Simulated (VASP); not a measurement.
# Hg (Fm-3m) in VASP: a series of runs

Runs on Hg. Level: PBE. Tasks: single point.

Program: VASP 6.6.1. These are calculated values, not measurements. Logs are shortened: lines on timing, memory, paths and dates and some standing lists are left out, and cuts for length are marked.

## (1) The cell of the first run

It takes space group Fm-3m (No. 225, cubic). Conventional cell: a = 4.469 Å, b = 4.469 Å, c = 4.469 Å, α = 90.00°, β = 90.00°, γ = 90.00°. Within 4.2 Å of Hg (site symmetry m-3m) lie 12 Hg at 3.16 Å.

## (2) Single point, PBE (Mg replaced by Hg, lengths x 0.962, strained)

Input file INCAR:

```
SYSTEM = Hg
ALGO = Normal
EDIFF = 1E-6
ENCUT = 500
GGA = PE
GGA_COMPAT = .False.
ISIF = 2
ISMEAR = 0
LASPH = .True.
LCHARG = .True.
LELF = .True.
LREAL = .False.
LVHAR = .True.
LWAVE = .False.
NBANDS = 12
NELM = 120
PREC = Accurate
SIGMA = 0.1
```

Input file KPOINTS:

```
k-points
0
Gamma
  8 8 8
  0 0 0
```

Input file POSCAR:

```
Hg
1.0
    0.0000000000      2.2343644656      2.2343644656
    2.2343644656      0.0000000000      2.2343644656
    2.2343644656      2.2343644656      0.0000000000
Hg
1
Direct
    0.0000000000      0.0000000000      0.0000000000
```

Potentials or basis: VASP PAW PBE potentials, release 64 (Hg).

Launch:

```sh
> cat potpaw_PBE.64/Hg/POTCAR > POTCAR
> mpirun -np 1 vasp_std > vasp.out
```

OUTCAR:

```text
SYSTEM = Hg
   EDIFF = 1E-6
   ENCUT = 500
   GGA = PE
   ISIF = 2
   ISMEAR = 0
   LASPH = .True.
   LREAL = .False.
   NELM = 120
   PREC = Accurate

 ion  position               nearest neighbor table
   1  0.000  0.000  0.000-

  LATTYP: Found a face centered cubic cell.
 ALAT       =     4.4687289312

  Lattice vectors:

 A1 = (   0.0000000000,   2.2343644656,   2.2343644656)
 A2 = (   2.2343644656,   0.0000000000,   2.2343644656)
 A3 = (   2.2343644656,   2.2343644656,   0.0000000000)

Analysis of symmetry for initial positions (statically):
=====================================================================
 Subroutine PRICEL returns:
 Original cell was already a primitive cell.

 Routine SETGRP: Setting up the symmetry group for a
 face centered cubic supercell.

 Subroutine GETGRP returns: Found 48 space group operations
 (whereof 48 operations were pure point group operations)
 out of a pool of 48 trial point group operations.

The static configuration has the point symmetry O_h .

Analysis of symmetry for dynamics (positions and initial velocities):
=====================================================================
 Subroutine PRICEL returns:
 Original cell was already a primitive cell.

 Routine SETGRP: Setting up the symmetry group for a
 face centered cubic supercell.

 Subroutine GETGRP returns: Found 48 space group operations
 (whereof 48 operations were pure point group operations)
 out of a pool of 48 trial point group operations.

The dynamic configuration has the point symmetry O_h .

 Subroutine INISYM returns: Found 48 space group operations
 (whereof 48 operations are pure point group operations),
 and found     1 'primitive' translations

----------------------------------------------------------------------------------------

                                     Primitive cell

  volume of cell :      22.3096

  direct lattice vectors                    reciprocal lattice vectors
     0.000000000  2.234364466  2.234364466    -0.223777279  0.223777279  0.223777279
     2.234364466  0.000000000  2.234364466     0.223777279 -0.223777279  0.223777279
     2.234364466  2.234364466  0.000000000     0.223777279  0.223777279 -0.223777279

  length of vectors
     3.159868531  3.159868531  3.159868531     0.387593616  0.387593616  0.387593616

  position of ions in fractional coordinates (direct lattice)
     0.000000000  0.000000000  0.000000000

  ion indices of the primitive-cell ions
   primitive index   ion index
                 1           1

----------------------------------------------------------------------------------------

 KPOINTS: k-points

Automatic generation of k-mesh.
 Grid dimensions read from file:
 generate k-points for:    8    8    8

 Generating k-lattice:

  Cartesian coordinates                     Fractional coordinates (reciprocal lattice)
    -0.027972160  0.027972160  0.027972160     0.125000000  0.000000000  0.000000000
     0.027972160 -0.027972160  0.027972160     0.000000000  0.125000000  0.000000000
     0.027972160  0.027972160 -0.027972160     0.000000000  0.000000000  0.125000000

  Length of vectors
     0.048449202  0.048449202  0.048449202

  Shift w.r.t. Gamma in fractional coordinates (k-lattice)
     0.000000000  0.000000000  0.000000000

 Subroutine IBZKPT returns following result:
 ===========================================

 Found     29 irreducible k-points:

 Following reciprocal coordinates:
            Coordinates               Weight
  0.000000  0.000000  0.000000      1.000000
  0.125000  0.000000  0.000000      8.000000
  0.250000  0.000000  0.000000      8.000000
  0.375000  0.000000  0.000000      8.000000
  0.500000  0.000000  0.000000      4.000000
  0.125000  0.125000  0.000000      6.000000
[... 16 lines left out ...]
  0.500000  0.250000  0.125000     48.000000
 -0.375000  0.250000  0.125000     24.000000
 [... further k-points ...]
   k-points           NKPTS =     29   k-points in BZ     NKDIM =     29   number of bands    NBANDS=     12
   number of dos      NEDOS =    301   number of ions     NIONS =      1
   total plane-waves  NPLWV =  13824
   dimension x,y,z NGX =    24 NGY =   24 NGZ =   24
   dimension x,y,z NGXF=    48 NGYF=   48 NGZF=   48
   ions per type =               1
   NGX,Y,Z   is equivalent  to a cutoff of  12.63, 12.63, 12.63 a.u.
   NGXF,Y,Z  is equivalent  to a cutoff of  25.25, 25.25, 25.25 a.u.
 SYSTEM =  Hg
   PREC   = accura    normal or accurate (medium, high low for compatibility)
   ISTART =      0    job   : 0-new  1-cont  2-samecut
   ICHARG =      2    charge: 1-file 2-atom 10-const
   ISPIN  =      1    spin polarized calculation?
   LNONCOLLINEAR =      F non collinear calculations
   LSORBIT =      F    spin-orbit coupling
   LASPH  =      T    aspherical Exc in radial PAW
   ENCUT  =  500.0 eV  36.75 Ry    6.06 a.u.   5.76  5.76  5.76*2*pi/ulx,y,z
   NELM   =    120;   NELMIN=  2; NELMDL= -5     # of ELM steps
   EDIFF  = 0.1E-05   stopping-criterion for ELM
   LREAL  =      F    real-space projection
   EDIFFG = 0.1E-04   stopping-criterion for IOM
   NSW    =      0    number of steps for IOM
   IBRION =     -1    ionic relax: 0-MD 1-quasi-New 2-CG
   NFREE  =      0    steps in history (QN), initial steepest desc. (CG)
   ISIF   =      2    stress and relaxation
   ISYM   =      2    0-nonsym 1-usesym 2-fastsym
   POTIM  = 0.5000    time-step for ionic-motion
   TEBEG  =    0.0;   TEEND  =   0.0 temperature during run
   PSTRESS=    0.0 pullay stress
   NELECT =      12.0000    total number of electrons
   NUPDOWN=      -1.0000    fix difference up-down
   EMIN   =  10.00;   EMAX   =-10.00  energy-range for DOS
   EFERMI =   0.00;   METHOD = LEGACY
   ISMEAR =     0;   SIGMA  =   0.10  broadening in eV -4-tet -1-fermi 0-gaus
   EFERMI_NEDOS =   21; number of points for ismear=-14 and -15
   IALGO  =     38    algorithm
   IMIX   =      4    mixing-type and parameters
     AMIX     =   0.40;   BMIX     =  1.00
     AMIX_MAG =   1.60;   BMIX_MAG =  1.00
  volume/ion in A,a.u.               =      22.31       150.55
  Fermi-wavevector in a.u.,A,eV,Ry     =   1.331388  2.515958 24.117598  1.772593
  Thomas-Fermi vector in A             =   2.460403
   LORBIT       =      0    0 simple, 1 ext, 2 COOP (PROOUT), +10 PAW based schemes
   GGA     = PE    functional components
   LHFCALC =     F    Hartree Fock is set to
   AEXX    =    0.0000 exact exchange contribution
   IVDW    =     0    specifies the selected vdW correction
   LEPSILON=     F    determine dielectric tensor
   LRPA    =     F    only Hartree local field effects (RPA)
 non-spin polarized calculation
 Gauss-broadening in eV      SIGMA  =   0.10
  energy-cutoff  :      500.00
  volume of cell :       22.31
 maximum number of plane-waves:       588
   NGX = 11   NGY = 11   NGZ = 11

 number of electron      11.9999999 magnetization

 Free energy of the ion-electron system (eV)
  ---------------------------------------------------
  ext. energy  EPLUGINS =         0.00000000
  ---------------------------------------------------
  free energy    TOTEN  =        -0.03186397 eV

  energy without entropy =       -0.02748273  energy(sigma->0) =       -0.02967335

 E-fermi :   3.2101     XC(G=0): -11.1826

 val. band max:        3.1493982426   @ k =   0.5000   0.1250   0.0000
 cond. band min:       3.2607236512   @ k =  -0.3750   0.2500   0.1250
 fundamental gap:      0.1113254086
 Fermi energy:         3.2101381325

 k-point     1 :       0.0000    0.0000    0.0000
  band No.  band energies     occupation
      1      -6.3133      2.00000
      2      -4.0018      2.00000
      3      -4.0018      2.00000
      4      -4.0018      2.00000
      5      -3.2848      2.00000
      6      -3.2848      2.00000
      7      16.8968      0.00000
      8      18.4523      0.00000
      9      18.4523      0.00000
     10      18.4523      0.00000
     11      22.5644      0.00000
     12      23.9711      0.00000

 k-point     2 :       0.1250    0.0000    0.0000
  band No.  band energies     occupation
      1      -5.9079      2.00000
      2      -4.0399      2.00000
      3      -3.9146      2.00000
      4      -3.9146      2.00000
      5      -3.3019      2.00000
      6      -3.3019      2.00000
      7      14.8969      0.00000
      8      17.2708      0.00000
      9      18.2919      0.00000
     10      18.2919      0.00000
     11      22.0793      0.00000
     12      23.6014      0.00000

 k-point     3 :       0.2500    0.0000    0.0000
  band No.  band energies     occupation
      1      -5.1428      2.00000
      2      -3.8531      2.00000
      3      -3.8531      2.00000
      4      -3.6358      2.00000
      5      -3.1712      2.00000
      6      -3.1712      2.00000
      7      10.0711      0.00000
      8      17.1740      0.00000
      9      17.6066      0.00000
     10      17.6066      0.00000
     11      21.3318      0.00000
     12      22.4749      0.00000
[... 286 lines left out ...]
 k-point    23 :       0.5000    0.2500    0.1250
  band No.  band energies     occupation
      1      -4.5393      2.00000
      2      -4.1310      2.00000
      3      -3.8480      2.00000
      4      -3.3951      2.00000
      5      -2.8711      2.00000
      6      -0.2554      2.00000
      7       6.4276      0.00000
      8      10.7728      0.00000
      9      13.3554      0.00000
     10      18.1313      0.00000
     11      21.5476      0.00000
     12      23.4854      0.00000

 k-point    24 :      -0.3750    0.2500    0.1250
  band No.  band energies     occupation
      1      -4.5867      2.00000
      2      -4.2317      2.00000
      3      -3.5419      2.00000
      4      -3.5030      2.00000
      5      -2.7359      2.00000
      6       2.1335      2.00000
      7       3.2607      0.47437
      8      10.8591      0.00000
      9      12.3834      0.00000
     10      17.8105      0.00000
     11      21.9567      0.00000
     12      26.1580      0.00000

 [... further k-points ...]

------------------------ aborting loop because EDIFF is reached ----------------------------------------

  FORCE on cell =-STRESS in cart. coord.  units (eV):
  Direction    XX          YY          ZZ          XY          YZ          ZX
  --------------------------------------------------------------------------------------
  -------------------------------------------------------------------------------------
  Total        1.0801806      1.0801806      1.0801806     -0.0000000      0.0000000     -0.0000000
  in kB       77.5737756     77.5737756     77.5737756     -0.0000000      0.0000000     -0.0000000
  external PRESSURE =      77.5737756 kB  Pullay stress =       0.0000000 kB

 VOLUME and BASIS-vectors are now :
 -----------------------------------------------------------------------------
  energy-cutoff  :      500.00
  volume of cell :       22.31
      direct lattice vectors                 reciprocal lattice vectors
     0.000000000  2.234364466  2.234364466    -0.223777279  0.223777279  0.223777279
     2.234364466  0.000000000  2.234364466     0.223777279 -0.223777279  0.223777279
     2.234364466  2.234364466  0.000000000     0.223777279  0.223777279 -0.223777279

 POSITION                                       TOTAL-FORCE (eV/Angst)
 -----------------------------------------------------------------------------------
      0.00000      0.00000      0.00000        -0.000000     -0.000000     -0.000000
 -----------------------------------------------------------------------------------
    total drift:                               -0.000000      0.000000      0.000000

  FREE ENERGIE OF THE ION-ELECTRON SYSTEM (eV)
  ---------------------------------------------------
  free  energy   TOTEN  =        -0.0318639676 eV

  energy  without entropy=       -0.0274827324  energy(sigma->0) =       -0.02967335
```

Wall time 5.6 s (1 thread of Intel Xeon Platinum 8259CL at 2.50GHz (Skylake/Cascade Lake), shared host); peak memory 0.14 GiB.

Results:

```yaml
Free_energy: -0.0319 eV
Pressure: 7.8 GPa
Band_gap_on_the_k_mesh: zero (bands 6 and 7 overlap by 2.10 eV)
```

Levels at points of the mesh, in eV from the Fermi level:
| k point | band 4 | band 5 | band 6 | band 7 | band 8 | band 9 |
| --- | --- | --- | --- | --- | --- | --- |
| (0.00, 0.00, 0.00) | -7.21 | -6.49 | -6.49 | 13.69 | 15.24 | 15.24 |
| (0.50, 0.00, 0.00) | -5.90 | -5.90 | -1.85 | -1.47 | 12.91 | 12.91 |
| (0.50, 0.50, 0.00) | -5.74 | -5.74 | -0.37 | 0.72 | 7.13 | 7.13 |

Caveat: the cell differs from its parent crystal (Mg replaced by Hg, lengths x 0.962, strained); the cell stands under pressure; spin-orbit coupling is left out, which moves the levels of the heavy elements.

## (3) Single point, PBE (Mg replaced by Hg, lengths x 0.962, strained)

Input file INCAR:

```
SYSTEM = Hg
  PREC = Accurate
  ENCUT = 500
  EDIFF = 1E-6
  ISMEAR = 0
  SIGMA = 0.1
  LREAL = .FALSE.
  LASPH = .TRUE.
  NELM = 120
  ALGO = Normal
  ISIF = 2
  LWAVE = .FALSE.
  LCHARG = .TRUE.
  GGA = PE
  LELF = .TRUE.
  LVHAR = .TRUE.
  NBANDS = 12
  GGA_COMPAT = .FALSE.
```

Input file KPOINTS:

```
regular mesh
0
G
  16 16 16
  0 0 0
```

POSCAR is that of step 2.

Potentials or basis: VASP PAW PBE potentials, release 64 (Hg).

Launch:

```sh
> cat potpaw_PBE.64/Hg/POTCAR > POTCAR
> mpirun -np 1 vasp_std > vasp.out
```

It took 31 s on 1 thread of Intel Xeon Platinum 8259CL at 2.50GHz (Skylake/Cascade Lake), shared host; peak memory 0.16 GiB.

The run converged. Its results:

* Free energy: -0.0463 eV
* Pressure: 7.7 GPa
* Band gap on the k mesh: zero (bands 6 and 7 overlap by 2.10 eV)

Levels at points of the mesh, in eV from the Fermi level:
```
           k point  band 3  band 4  band 5  band 6  band 7  band 8  band 9  band 10
(0.00, 0.00, 0.00)   -7.17   -7.17   -6.45   -6.45   13.73   15.29   15.29    15.29
(0.50, 0.00, 0.00)   -7.17   -5.85   -5.85   -1.81   -1.43   12.95   12.95    12.99
(0.50, 0.50, 0.00)   -5.89   -5.69   -5.69   -0.32    0.77    7.18    7.18    11.92
```

Caveat: the cell differs from its parent crystal (Mg replaced by Hg, lengths x 0.962, strained); the cell stands under pressure; spin-orbit coupling is left out, which moves the levels of the heavy elements.

The gap in the log of VASP goes by the Fermi energy; the results here count the filled bands.